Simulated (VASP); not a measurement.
# PaSi (Pm-3m) in VASP: further runs

The runs below take PaSi through single point, with PBEsol.

All numbers are computed with VASP 6.6.1; they aren't measurements. Logs are shortened: lines on timing, memory, paths and dates and some standing lists are left out, and cuts for length are marked.

## Step 1: The cell of the first run

Symmetry: Pm-3m, No. 221, cubic system. The conventional cell has a = 3.425 Å, b = 3.425 Å, c = 3.425 Å, α = 90.00°, β = 90.00°, γ = 90.00°. Within 3.9 Å of Pa (site symmetry m-3m) lie 8 Si at 2.97 Å and 6 Pa at 3.42 Å. Si (site symmetry m-3m) has 8 Pa at 2.97 Å and 6 Si at 3.42 Å within 3.9 Å.

## Step 2: Single point, PBEsol, collinear spin

Contents of INCAR:

```
PREC = Accurate
ENCUT = 520
EDIFF = 1E-6
ISMEAR = 0
SIGMA = 0.05
LREAL = False
LASPH = True
NELM = 150
ALGO = Normal
ISIF = 2
LWAVE = False
LCHARG = False
ISPIN = 2
MAGMOM = 0.06 0
LORBIT = 11
LMAXMIX = 6
GGA = PS
NBANDS = 20
```

Contents of KPOINTS:

```
Automatic mesh
0
Gamma
  10 10 10
```

Contents of POSCAR:

```
PaSi
1.0
    3.4247639678      0.0000000000      0.0000000000
    0.0000000000      3.4247639678      0.0000000000
    0.0000000000      0.0000000000      3.4247639678
Pa Si
1 1
Direct
    0.0000000000      0.0000000000      0.0000000000
    0.5000000000      0.5000000000      0.5000000000
```

Potentials or basis: VASP PAW PBE potentials, release 64 (Pa, Si).

The run is started by

```console
> cat potpaw_PBE.64/Pa/POTCAR potpaw_PBE.64/Si/POTCAR > POTCAR
> mpirun -np 1 vasp_std > vasp.out
```

OUTCAR:

```text
PREC = Accurate
   ENCUT = 520
   EDIFF = 1E-6
   ISMEAR = 0
   LREAL = False
   LASPH = True
   NELM = 150
   ISIF = 2
   ISPIN = 2
   LORBIT = 11
   GGA = PS

 ion  position               nearest neighbor table
   1  0.000  0.000  0.000-   2 2.97   2 2.97   2 2.97   2 2.97   2 2.97   2 2.97   2 2.97   2 2.97

   2  0.500  0.500  0.500-   1 2.97   1 2.97   1 2.97   1 2.97   1 2.97   1 2.97   1 2.97   1 2.97

  LATTYP: Found a simple cubic cell.
 ALAT       =     3.4247639678

  Lattice vectors:

 A1 = (   3.4247639678,   0.0000000000,   0.0000000000)
 A2 = (   0.0000000000,   3.4247639678,   0.0000000000)
 A3 = (   0.0000000000,   0.0000000000,   3.4247639678)

Analysis of symmetry for initial positions (statically):
=====================================================================
 Subroutine PRICEL returns:
 Original cell was already a primitive cell.

 Routine SETGRP: Setting up the symmetry group for a
 simple cubic supercell.

 Subroutine GETGRP returns: Found 48 space group operations
 (whereof 48 operations were pure point group operations)
 out of a pool of 48 trial point group operations.

The static configuration has the point symmetry O_h .

Analysis of symmetry for dynamics (positions and initial velocities):
=====================================================================
 Subroutine PRICEL returns:
 Original cell was already a primitive cell.

 Routine SETGRP: Setting up the symmetry group for a
 simple cubic supercell.

 Subroutine GETGRP returns: Found 48 space group operations
 (whereof 48 operations were pure point group operations)
 out of a pool of 48 trial point group operations.

The dynamic configuration has the point symmetry O_h .

Analysis of structural, dynamic, and magnetic symmetry:
=====================================================================
 Subroutine PRICEL returns:
 Original cell was already a primitive cell.

 Routine SETGRP: Setting up the symmetry group for a
 simple cubic supercell.

 Subroutine GETGRP returns: Found 48 space group operations
 (whereof 48 operations were pure point group operations)
 out of a pool of 48 trial point group operations.

The overall configuration has the point symmetry O_h .

 Subroutine INISYM returns: Found 48 space group operations
 (whereof 48 operations are pure point group operations),
 and found     1 'primitive' translations

----------------------------------------------------------------------------------------

                                     Primitive cell

  volume of cell :      40.1691

  direct lattice vectors                    reciprocal lattice vectors
     3.424763968  0.000000000  0.000000000     0.291990925  0.000000000  0.000000000
     0.000000000  3.424763968  0.000000000     0.000000000  0.291990925  0.000000000
     0.000000000  0.000000000  3.424763968     0.000000000  0.000000000  0.291990925

  length of vectors
     3.424763968  3.424763968  3.424763968     0.291990925  0.291990925  0.291990925

  position of ions in fractional coordinates (direct lattice)
     0.000000000  0.000000000  0.000000000
     0.500000000  0.500000000  0.500000000

  ion indices of the primitive-cell ions
   primitive index   ion index
                 1           1
                 2           2

----------------------------------------------------------------------------------------

 KPOINTS: Automatic mesh

Automatic generation of k-mesh.
 Grid dimensions read from file:
 generate k-points for:   10   10   10

 Generating k-lattice:

  Cartesian coordinates                     Fractional coordinates (reciprocal lattice)
     0.029199093  0.000000000  0.000000000     0.100000000  0.000000000  0.000000000
     0.000000000  0.029199093  0.000000000     0.000000000  0.100000000  0.000000000
     0.000000000  0.000000000  0.029199093     0.000000000  0.000000000  0.100000000

  Length of vectors
     0.029199093  0.029199093  0.029199093

  Shift w.r.t. Gamma in fractional coordinates (k-lattice)
     0.000000000  0.000000000  0.000000000

 Subroutine IBZKPT returns following result:
 ===========================================

 Found     56 irreducible k-points:

 Following reciprocal coordinates:
            Coordinates               Weight
  0.000000  0.000000  0.000000      1.000000
  0.100000  0.000000  0.000000      6.000000
  0.200000  0.000000  0.000000      6.000000
  0.300000  0.000000  0.000000      6.000000
  0.400000  0.000000  0.000000      6.000000
  0.500000  0.000000  0.000000      3.000000
[... 16 lines left out ...]
  0.200000  0.100000  0.100000     24.000000
  0.300000  0.100000  0.100000     24.000000
 [... further k-points ...]
   k-points           NKPTS =     56   k-points in BZ     NKDIM =     56   number of bands    NBANDS=     20
   number of dos      NEDOS =    301   number of ions     NIONS =      2
   total plane-waves  NPLWV =  21952
   dimension x,y,z NGX =    28 NGY =   28 NGZ =   28
[... 104 lines left out ...]
 k-point     4 :       0.3000    0.0000    0.0000
  band No.  band energies     occupation
      1     -30.6472      1.00000
      2      -7.7965      1.00000
      3      -6.4142      1.00000
      4      -6.4142      1.00000
      5       3.3840      1.00000
      6       8.2016      1.00000
[... 429 lines left out ...]
 k-point    23 :       0.2000    0.1000    0.1000
  band No.  band energies     occupation
      1     -30.6595      1.00000
      2      -7.2088      1.00000
      3      -6.6748      1.00000
      4      -6.6273      1.00000
      5       2.9000      1.00000
      6       9.2249      1.00000
[... 12 lines left out ...]
     19      18.5175      0.00000
     20      18.6604      0.00000

 k-point    24 :       0.3000    0.1000    0.1000
  band No.  band energies     occupation
      1     -30.6288      1.00000
      2      -7.7379      1.00000
      3      -6.6054      1.00000
      4      -6.5618      1.00000
      5       3.6622      1.00000
      6       8.1934      1.00000
[... 12 lines left out ...]
     19      19.1374      0.00000
     20      19.5278      0.00000

 [... further k-points ...]

 spin component 2

 k-point     1 :       0.0000    0.0000    0.0000
  band No.  band energies     occupation
      1     -30.7068      1.00000
      2      -6.5384      1.00000
      3      -6.5384      1.00000
      4      -6.5384      1.00000
      5       1.5750      1.00000
      6       9.1008      1.00000
[... 12 lines left out ...]
     19      16.4658      0.00000
     20      16.4658      0.00000

 k-point     2 :       0.1000    0.0000    0.0000
  band No.  band energies     occupation
      1     -30.6974      1.00000
      2      -6.7486      1.00000
      3      -6.5198      1.00000
      4      -6.5198      1.00000
      5       1.8321      1.00000
      6       9.1777      1.00000
[... 12 lines left out ...]
     19      17.4136      0.00000
     20      17.4136      0.00000

 k-point     3 :       0.2000    0.0000    0.0000
  band No.  band energies     occupation
      1     -30.6726      1.00000
      2      -7.2483      1.00000
      3      -6.4706      1.00000
      4      -6.4706      1.00000
      5       2.4953      1.00000
      6       9.1905      1.00000
[... 12 lines left out ...]
     19      18.5481      0.00000
     20      18.5481      0.00000

 k-point     4 :       0.3000    0.0000    0.0000
  band No.  band energies     occupation
      1     -30.6418      1.00000
      2      -7.7908      1.00000
      3      -6.4089      1.00000
      4      -6.4089      1.00000
      5       3.3868      1.00000
      6       8.2060      1.00000
[... 429 lines left out ...]
 k-point    23 :       0.2000    0.1000    0.1000
  band No.  band energies     occupation
      1     -30.6541      1.00000
      2      -7.2032      1.00000
      3      -6.6693      1.00000
      4      -6.6219      1.00000
      5       2.9026      1.00000
      6       9.2302      1.00000
[... 12 lines left out ...]
     19      18.5205      0.00000
     20      18.6648      0.00000

 k-point    24 :       0.3000    0.1000    0.1000
  band No.  band energies     occupation
      1     -30.6235      1.00000
      2      -7.7321      1.00000
      3      -6.5999      1.00000
      4      -6.5563      1.00000
      5       3.6648      1.00000
      6       8.1978      1.00000
[... 12 lines left out ...]
     19      19.1415      0.00000
     20      19.5304      0.00000

 [... further k-points ...]

------------------------ aborting loop because EDIFF is reached ----------------------------------------

  FORCE on cell =-STRESS in cart. coord.  units (eV):
  Direction    XX          YY          ZZ          XY          YZ          ZX
  --------------------------------------------------------------------------------------
  -------------------------------------------------------------------------------------
  Total        0.0332519      0.0332519      0.0332519      0.0000000      0.0000000     -0.0000000
  in kB        1.3262800      1.3262800      1.3262800      0.0000000      0.0000000     -0.0000000
  external PRESSURE =       1.3262800 kB  Pullay stress =       0.0000000 kB

 VOLUME and BASIS-vectors are now :
 -----------------------------------------------------------------------------
  energy-cutoff  :      520.00
  volume of cell :       40.17
      direct lattice vectors                 reciprocal lattice vectors
     3.424763968  0.000000000  0.000000000     0.291990925  0.000000000  0.000000000
     0.000000000  3.424763968  0.000000000     0.000000000  0.291990925  0.000000000
     0.000000000  0.000000000  3.424763968     0.000000000  0.000000000  0.291990925

 POSITION                                       TOTAL-FORCE (eV/Angst)
 -----------------------------------------------------------------------------------
      0.00000      0.00000      0.00000         0.000000      0.000000      0.000000
      1.71238      1.71238      1.71238         0.000000      0.000000      0.000000
 -----------------------------------------------------------------------------------
    total drift:                               -0.000000      0.000000     -0.000000

  FREE ENERGIE OF THE ION-ELECTRON SYSTEM (eV)
  ---------------------------------------------------
  free  energy   TOTEN  =       -16.5984759866 eV

  energy  without entropy=      -16.5927453220  energy(sigma->0) =      -16.59561065

 total charge

# of ion       s       p       d       f       tot
--------------------------------------------------
    1        2.197   5.862   1.511   1.285  10.854
    2        0.789   0.921   0.000   0.000   1.710
--------------------------------------------------
tot          2.985   6.783   1.511   1.285  12.564

 magnetization (x)

# of ion       s       p       d       f       tot
--------------------------------------------------
    1        0.000   0.000   0.005   0.007   0.013
    2       -0.000   0.000   0.000   0.000   0.000
--------------------------------------------------
tot          0.000   0.001   0.005   0.007   0.013
```

Run time: 40 s. Hardware: 1 thread of Intel Xeon Platinum 8559C (Emerald Rapids), shared host; peak memory 0.23 GiB.

Results:

- Free energy: -16.5985 eV
- Pressure: 0.1 GPa
- Net moment: 0.02 μB per cell
- Valence electrons inside the program's atomic spheres: Pa 10.85; Si 1.71

Levels at points of the mesh, in eV from the Fermi level:
Spin up:
```csv
k point,band 5,band 6,band 7,band 8,band 9,band 10,band 11,band 12
"(0.00, 0.00, 0.00)",-9.71,-2.19,-2.19,0.16,0.16,0.16,0.87,0.87
"(0.50, 0.00, 0.00)",-6.07,-5.23,-0.78,-0.60,-0.60,-0.32,0.74,0.93
"(0.50, 0.50, 0.00)",-7.93,-1.56,-1.56,-1.31,-0.17,0.99,0.99,1.83
"(0.50, 0.50, 0.50)",-5.50,-4.76,-4.76,-4.76,1.04,1.04,1.04,1.69
```
Spin down:
```csv
k point,band 5,band 6,band 7,band 8,band 9,band 10,band 11,band 12
"(0.00, 0.00, 0.00)",-9.71,-2.18,-2.18,0.16,0.16,0.16,0.87,0.87
"(0.50, 0.00, 0.00)",-6.07,-5.23,-0.77,-0.60,-0.60,-0.32,0.74,0.94
"(0.50, 0.50, 0.00)",-7.93,-1.55,-1.55,-1.30,-0.17,1.00,1.00,1.83
"(0.50, 0.50, 0.50)",-5.50,-4.76,-4.76,-4.76,1.05,1.05,1.05,1.69
```

Caveat: the PAW data sets were made with another functional, which shifts forces and pressure a little; spin-orbit coupling is left out, which moves the levels of the heavy elements.

## Step 3: Single point, PBEsol, collinear spin

This run uses another cell than the first one, of 22.54 Å³/atom.

Contents of INCAR:

```
SYSTEM = PaSi
ALGO = Fast ; EDIFF = 1E-7
ENCUT = 520 ; GGA = PS
ISIF = 2 ; ISMEAR = 0
ISPIN = 2 ; LASPH = .TRUE.
LCHARG = .FALSE. ; LMAXMIX = 6
LORBIT = 11 ; LREAL = .FALSE.
LWAVE = .FALSE. ; MAGMOM = 2 0
NBANDS = 20 ; NELM = 150
PREC = Accurate ; SIGMA = 0.05
```

Contents of KPOINTS:

```
k-points
0
G
  10 10 10
  0 0 0
```

Contents of POSCAR:

```
PaSi
1.0
    3.5589998453      0.0000000000      0.0000000000
    0.0000000000      3.5589998453      0.0000000000
    0.0000000000      0.0000000000      3.5589998453
Pa Si
1 1
Direct
    0.0000000000      0.0000000000      0.0000000000
    0.5000000000      0.5000000000      0.5000000000
```

Potentials or basis: VASP PAW PBE potentials, release 64 (Pa, Si).

The run is started by

```console
> cat potpaw_PBE.64/Pa/POTCAR potpaw_PBE.64/Si/POTCAR > POTCAR
> mpirun -np 1 vasp_std > vasp.out
```

Run time: 98 s. Hardware: 1 thread of Intel Xeon Platinum 8559C (Emerald Rapids), shared host; peak memory 0.24 GiB.

It converged, with:

```
Free energy                                           : -16.4159 eV
Pressure                                              : -10.9 GPa
Net moment                                            : 0.44 μB per cell
Site moments                                          : Pa +0.31; Si +0.00 μB
Valence electrons inside the program's atomic spheres : Pa 10.60; Si 1.65
```

Levels at points of the mesh, in eV from the Fermi level:
Spin up:
| k point | band 6 | band 7 | band 8 | band 9 | band 10 | band 11 | band 12 | band 13 |
| --- | --- | --- | --- | --- | --- | --- | --- | --- |
| (0.00, 0.00, 0.00) | -1.88 | -1.88 | 0.01 | 0.01 | 0.01 | 0.70 | 0.70 | 0.70 |
| (0.50, 0.00, 0.00) | -4.93 | -0.70 | -0.50 | -0.50 | -0.19 | 0.49 | 0.72 | 0.72 |
| (0.50, 0.50, 0.00) | -1.55 | -1.55 | -1.32 | -0.16 | 0.68 | 0.68 | 1.45 | 1.51 |
| (0.50, 0.50, 0.50) | -4.20 | -4.20 | -4.20 | 0.75 | 0.75 | 0.75 | 1.34 | 1.34 |
Spin down:
| k point | band 4 | band 5 | band 6 | band 7 | band 8 | band 9 | band 10 | band 11 | band 12 | band 13 |
| --- | --- | --- | --- | --- | --- | --- | --- | --- | --- | --- |
| (0.00, 0.00, 0.00) | -18.01 | -9.19 | -1.63 | -1.63 | 0.15 | 0.15 | 0.15 | 0.81 | 0.81 | 0.81 |
| (0.50, 0.00, 0.00) | -17.87 | -6.20 | -4.80 | -0.41 | -0.41 | -0.40 | -0.08 | 0.68 | 0.86 | 0.86 |
| (0.50, 0.50, 0.00) | -17.75 | -7.40 | -1.47 | -1.47 | -1.06 | -0.07 | 0.87 | 0.87 | 1.56 | 1.68 |
| (0.50, 0.50, 0.50) | -18.82 | -5.37 | -4.12 | -4.12 | -4.12 | 0.93 | 0.93 | 0.93 | 1.44 | 1.44 |

Caveat: the cell stands under tension; a moment this small can come from the mesh or the smearing; the PAW data sets were made with another functional, which shifts forces and pressure a little; spin-orbit coupling is left out, which moves the levels of the heavy elements.

## Step 4: Single point, PBEsol, collinear spin (19.28 Å³/atom)

This run uses another cell than the first one, of 19.28 Å³/atom.

Contents of INCAR:

```
PREC = Accurate ; ENCUT = 520
EDIFF = 1E-6 ; ISMEAR = 0
SIGMA = 0.05 ; LREAL = F
LASPH = T ; NELM = 150
ALGO = Normal ; ISIF = 2
LWAVE = F ; LCHARG = T
ISPIN = 2 ; MAGMOM = 0.05 0
LORBIT = 11 ; LMAXMIX = 6
GGA = PS ; LELF = T
LVHAR = T ; NBANDS = 20
```

Contents of KPOINTS:

```
regular mesh
0
Gamma
  10 10 10
```

Contents of POSCAR:

```
PaSi
1.0
    3.3784776996      0.0000000000      0.0000000000
    0.0000000000      3.3784776996      0.0000000000
    0.0000000000      0.0000000000      3.3784776996
Pa Si
1 1
Direct
    0.0000000000      0.0000000000      0.0000000000
    0.5000000000      0.5000000000      0.5000000000
```

The run is started by

```console
> cat potpaw_PBE.64/Pa/POTCAR potpaw_PBE.64/Si/POTCAR > POTCAR
> mpirun -np 1 vasp_std > vasp.out
```

Run time: 47 s. Hardware: 1 thread of Intel Xeon Platinum 8559C (Emerald Rapids), shared host; peak memory 0.23 GiB.

It converged, with:

| Property | Result |
| --- | --- |
| Free energy | -16.5710 eV |
| Pressure | 5.5 GPa |
| Net moment | 0.00 μB per cell |
| Valence electrons inside the program's atomic spheres | Pa 10.96; Si 1.73 |

Levels at points of the mesh, in eV from the Fermi level:
Spin up:
```tsv
k point	band 6	band 7	band 8	band 9	band 10	band 11
(0.00, 0.00, 0.00)	-2.34	-2.34	0.21	0.21	0.21	0.92
(0.50, 0.00, 0.00)	-5.35	-0.86	-0.65	-0.65	-0.40	0.82
(0.50, 0.50, 0.00)	-1.57	-1.57	-1.34	-0.19	1.10	1.10
(0.50, 0.50, 0.50)	-4.99	-4.99	-4.99	1.13	1.13	1.13
```
Spin down:
| k point | band 4 | band 5 | band 6 | band 7 | band 8 | band 9 | band 10 | band 11 | band 12 | band 13 |
| --- | --- | --- | --- | --- | --- | --- | --- | --- | --- | --- |
| (0.00, 0.00, 0.00) | -17.72 | -9.87 | -2.34 | -2.34 | 0.21 | 0.21 | 0.21 | 0.93 | 0.93 | 0.93 |
| (0.50, 0.00, 0.00) | -17.49 | -5.99 | -5.35 | -0.85 | -0.65 | -0.65 | -0.39 | 0.82 | 1.00 | 1.00 |
| (0.50, 0.50, 0.00) | -17.28 | -8.13 | -1.57 | -1.57 | -1.34 | -0.19 | 1.10 | 1.10 | 1.83 | 1.83 |
| (0.50, 0.50, 0.50) | -18.96 | -5.54 | -4.99 | -4.99 | -4.99 | 1.14 | 1.14 | 1.14 | 1.82 | 1.82 |

Caveat: the cell stands under pressure; the PAW data sets were made with another functional, which shifts forces and pressure a little; spin-orbit coupling is left out, which moves the levels of the heavy elements.

## Step 5: The runs side by side

| cell | gap on the mesh (eV) | pressure (GPa) | moment (μB) |
| --- | --- | --- | --- |
| a = 3.425 Å, 2 atoms | none | 0.1 | 0.02 |
| a = 3.559 Å, 2 atoms | none | -10.9 | 0.44 |
| a = 3.378 Å, 2 atoms | none | 5.5 | 0.00 |

Alike in all rows: task single point; level PBEsol; potentials or basis VASP PAW PBE potentials, release 64 (Pa, Si); spin collinear; k mesh 10 × 10 × 10; cutoff (eV) 520; smearing gaussian 0.05 eV.

Caveats: the PAW data sets were made with another functional, which shifts forces and pressure a little; spin-orbit coupling is left out, which moves the levels of the heavy elements; the cell stands under tension (at least some runs); a moment this small can come from the mesh or the smearing (at least some runs); the cell stands under pressure (at least some runs).

Absolute energies hang on the potentials; compare differences alone.
